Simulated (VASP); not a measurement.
A run of VASP 6.6.1 is set up as follows.

Contents of POSCAR:

```
In2O3
1.0
    2.6712875109      1.5422685635      5.0142348488
   -2.6712875109      1.5422685635      5.0142348488
    0.0000000000     -3.0845371270      5.0142348488
In O
4 6
Direct
    0.6456207320      0.6456207320      0.6456207320
    0.8543792680      0.8543792680      0.8543792680
    0.3543792680      0.3543792680      0.3543792680
    0.1456207320      0.1456207320      0.1456207320
    0.0477465865      0.7500000000      0.4522534135
    0.7500000000      0.4522534135      0.0477465865
    0.4522534135      0.0477465865      0.7500000000
    0.9522534135      0.2500000000      0.5477465865
    0.5477465865      0.9522534135      0.2500000000
    0.2500000000      0.5477465865      0.9522534135
```

The input INCAR.step1:

```
  ALGO = Normal
  EDIFF = 1E-4
  ENCUT = 520
  GGA = PE
  ISMEAR = 0
  LASPH = True
  LCHARG = False
  LREAL = False
  LWAVE = True
  NBANDS = 55
  NELM = 80
  PREC = Accurate
  SIGMA = 0.01
```

INCAR.step2

```
  ALGO = Normal
  EDIFF = 1E-7
  ENCUT = 520
  ISIF = 2
  ISMEAR = 0
  ISTART = 1
  LASPH = True
  LCHARG = False
  LMIXTAU = True
  LREAL = False
  LWAVE = False
  METAGGA = R2SCAN
  NBANDS = 55
  NELM = 80
  PREC = Accurate
  SIGMA = 0.01
```

KPOINTS

```
k-points
0
Gamma
  6 6 6
```

Potentials or basis: VASP PAW PBE potentials, release 64 (In_d, O).

Command:

```sh
$ cat potpaw_PBE.64/In_d/POTCAR potpaw_PBE.64/O/POTCAR > POTCAR
$ cp INCAR.step1 INCAR
$ mpirun -np 1 vasp_std > vasp.out
$ cp INCAR.step2 INCAR
$ mpirun -np 1 vasp_std > vasp.out
```

Estimate the band gap on the k mesh.

1.95 eV.

Predict the pressure.

8.1 GPa.

Stress tensor (GPa, compression positive):
```
11.57  0.00  0.00
 0.00 11.57  0.00
 0.00  0.00  1.17
```

Caveat: the cell differs from its parent crystal (epitaxial xy strain -3.0%); the stress differs along the axes, from 1 to 12 GPa; the PAW data sets were made with another functional, which shifts forces and pressure a little; spin-orbit coupling is left out, which moves the levels of the heavy elements.

The r2SCAN single point behind this (10 atoms in its input) took 25 min on one MPI rank of Intel Xeon Platinum 8259CL (Skylake/Cascade Lake). The host was shared, so the time is rough.
